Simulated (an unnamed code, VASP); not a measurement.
Two plane-wave programs on LiSe4

```
Li Se
1.0
     3.38376    0.00000    0.00000
    -0.05160    3.55285    0.00000
    -0.00389   -0.32077    4.93002
Li Se
1 4
Direct
  0.50000 0.00000 0.75000
  0.50057 0.50005 0.49924
  0.48788 0.48878 0.00074
  0.00016 0.00000 0.49916
  0.01123 0.01178 0.00114
```

Alike in both runs: task single point; functional PBE; k mesh 6 × 6 × 4; occupations gaussian, width 0.1 eV; no spin polarisation.

```csv
,VASP,unnamed code
version,VASP 6.6.1,unnamed code
potentials or method,"VASP PAW PBE potentials, release 64 (Li_sv, Se)","scalar-relativistic, plane waves, PAW"
plane-wave cutoff (eV),520,420
valence electrons in the cell,27,67
```

The unnamed code gave:

| Item | Value |
| --- | --- |
| gap on the k mesh at the Fermi level (eV) | none |
| rms of the force components (eV/Å) | 1.412 |

**Question.** What did VASP give for the same quantities?

**Answer.** gap on the k mesh at the Fermi level (eV): none; rms of the force components (eV/Å): 1.445.

Atom by atom the forces differ by 0.034 eV/Å (rms over components). A gap of «none» marks a metal or a gap that the smearing closes. With one functional, cell and mesh, what is left measures potentials, basis and numerics. VASP's potentials hold 27 valence electrons a cell and the unnamed code's 67, so a difference there can come from the potentials and not from the codes.

Noted on VASP's run: the cutoff is under 1.25 times that of the potentials, so the pressure is a little rough.

Run times:

|  | VASP | unnamed code |
| --- | --- | --- |
| wall time | not given | 17 s |
| run on | 1 core | 1 thread |
| processor | AMD EPYC 7R13 (Zen 3) | Arm Neoverse V1 |
| launch command | `mpirun -np 1 vasp_std > vasp.out` | `dft run input.yaml --threads 1 --pin off --max-ram 2560MiB --backend cpu --events-out ev --progress --plain --runs-dir out` |

Each run was timed once on a host shared with other jobs, which can slow it. A time includes anything else that the run computed. The unnamed code was a development build. These times show the scale of the cost.
